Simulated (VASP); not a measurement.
A run of VASP 6.6.1:

The input INCAR:

```
SYSTEM = CuCl
  ALGO = Normal
  EDIFF = 1E-6
  ENCUT = 600
  GGA = CA
  GGA_COMPAT = .False.
  ISIF = 2
  ISMEAR = 0
  ISPIN = 2
  ISYM = 0
  LASPH = .True.
  LCHARG = .True.
  LELF = .True.
  LMAXMIX = 4
  LORBIT = 11
  LREAL = .False.
  LVHAR = .True.
  LWAVE = .False.
  MAGMOM = 0 0
  NBANDS = 20
  NELM = 200
  PREC = Accurate
  SIGMA = 0.1
```

The input KPOINTS:

```
k-points
0
Gamma
  2 1 4
  0 0 0
```

Contents of POSCAR:

```
CuCl
1.0
    1.9052976451      1.1000241083      3.0543332198
   -1.9052976451      1.1000241083      3.0543332198
    0.0000000000     -2.2000482165      3.0543332198
Cu Cl
1 1
Direct
    0.0113060300      0.0113060300      0.0113060300
    0.7556926400      0.7556926400      0.7556926400
```

Potentials or basis: VASP PAW LDA potentials, release 64 (Cu, Cl).

Command:

```bash
$ cat potpaw_LDA.64/Cu/POTCAR potpaw_LDA.64/Cl/POTCAR > POTCAR
$ mpirun -np 1 vasp_std > vasp.out
```

Hardware: 1 thread of Intel Xeon 8259CL, with other jobs on the host.

**Question.** How long does it take, and how much memory?

**Answer.** It took 27 s on 1 thread of Intel Xeon 8259CL (shared host), peak memory 0.15 GiB. Counts: scf iterations 13, k points 6.
